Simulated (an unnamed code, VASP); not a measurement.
**One calculation of ZnS, two programs**

File POSCAR:

```
ZnS
1.0
   -3.8109987816      0.0000000000      0.0000000000
   -1.9054993908     -3.3004217586      0.0000000000
    0.0000000000      0.0000000000     13.2180000000
Zn S
4 4
Direct
    0.3333333333      0.3333333333      0.8524704948
    0.3333333333      0.3333333333      0.3808408988
    0.6666666667      0.6666666667      0.1450261008
    0.6666666667      0.6666666667      0.6166556968
    0.3333333333      0.3333333333      0.0907886972
    0.3333333333      0.3333333333      0.5624182932
    0.6666666667      0.6666666667      0.3266034952
    0.6666666667      0.6666666667      0.7982330912
```

File INCAR.step1:

```
ALGO     = Normal         # electronic algorithm
EDIFF    = 1E-4           # SCF threshold, eV
ENCUT    = 520            # plane-wave cutoff, eV
GGA      = PE             # functional
ISMEAR   = 0              # smearing method
LASPH    = True           # aspherical terms in the spheres
LCHARG   = False          # write CHGCAR
LREAL    = False          # projectors in reciprocal space
LWAVE    = True           # write WAVECAR
NBANDS   = 46             # bands
NELM     = 80             # most SCF steps
PREC     = Accurate       # precision mode
SIGMA    = 0.05           # smearing width, eV
```

The input INCAR.step2:

```
ALGO     = Normal         # electronic algorithm
EDIFF    = 1E-6           # SCF threshold, eV
ENCUT    = 520            # plane-wave cutoff, eV
ISIF     = 2              # what is computed and relaxed
ISMEAR   = 0              # smearing method
ISTART   = 1            
LASPH    = True           # aspherical terms in the spheres
LCHARG   = False          # write CHGCAR
LMIXTAU  = True         
LREAL    = False          # projectors in reciprocal space
LWAVE    = False          # write WAVECAR
METAGGA  = R2SCAN         # meta-GGA
NBANDS   = 46             # bands
NELM     = 80             # most SCF steps
PREC     = Accurate       # precision mode
SIGMA    = 0.05           # smearing width, eV
```

Contents of KPOINTS:

```
k-points
0
Gamma
  7 7 2
```

Input for the unnamed code:

```yaml
crystal:
  lattice:
    - [-3.8109987816, 0.0, 0.0]
    - [-1.9054993908, -3.3004217586, 0.0]
    - [0.0, 0.0, 13.218]
  atoms:
    - { symbol: Zn, position: [0.3333333333, 0.3333333333, 0.8524704948] }
    - { symbol: Zn, position: [0.3333333333, 0.3333333333, 0.3808408988] }
    - { symbol: Zn, position: [0.6666666667, 0.6666666667, 0.1450261008] }
    - { symbol: Zn, position: [0.6666666667, 0.6666666667, 0.6166556968] }
    - { symbol: S, position: [0.3333333333, 0.3333333333, 0.0907886972] }
    - { symbol: S, position: [0.3333333333, 0.3333333333, 0.5624182932] }
    - { symbol: S, position: [0.6666666667, 0.6666666667, 0.3266034952] }
    - { symbol: S, position: [0.6666666667, 0.6666666667, 0.7982330912] }
basis:
  ecutwfc: 500
kpoints:
  mp_grid: { grid: [7, 7, 2] }
hamiltonian:
  xc: r2scan
scf:
  occupations: { method: gaussian, width: 0.05 }
output:
  forces: true
  stress: true
  eigenvalues: true
  write_density: true
  write_potential: true
  elf: true
  volumetric_format: npy
```

Alike in both runs: task single point; functional r2SCAN; k mesh 7 × 7 × 2; occupations gaussian, width 0.05 eV; no spin polarisation.

```csv
,VASP,unnamed code
version,VASP 6.6.1,unnamed code
potentials or method,"VASP PAW PBE potentials, release 64 (Zn, S)","scalar-relativistic, plane waves, PAW"
plane-wave cutoff (eV),520,500
valence electrons in the cell,72,72
```

The unnamed code gave:

```
gap on the k mesh at the Fermi level (eV)                     : 1.51
least direct gap on the mesh (eV)                             : 1.51
pressure (GPa)                                                : -1.2
traceless stress, the component that is largest in VASP (GPa) : -2.27
rms of the force components (eV/Å)                            : 0.267
```

**Question.** What did VASP give for the same quantities?

**Answer.** gap on the k mesh at the Fermi level (eV): 1.51; least direct gap on the mesh (eV): 1.51; pressure (GPa): -1.2; traceless stress, the component that is largest in VASP (GPa): -2.31; rms of the force components (eV/Å): 0.269.

VASP's potentials were made for PBE, not for r2SCAN. Atom by atom the forces differ by 0.003 eV/Å (rms over components). The functional is the same, so the differences come from potentials, cutoffs and numerics.

Run times:

- unnamed code: 8.7 s of wall time on 2 threads of an Intel Xeon 6975P-C (Granite Rapids), started by `dft run input.yaml --threads 2 --pin off --max-ram 5120MiB --backend cpu --events-out ev --progress --plain --runs-dir out`.

Each run was timed once on a host shared with other jobs, which can slow it. A run may also have computed things that aren't shown. The unnamed code was a development build. These times show the scale of the cost.
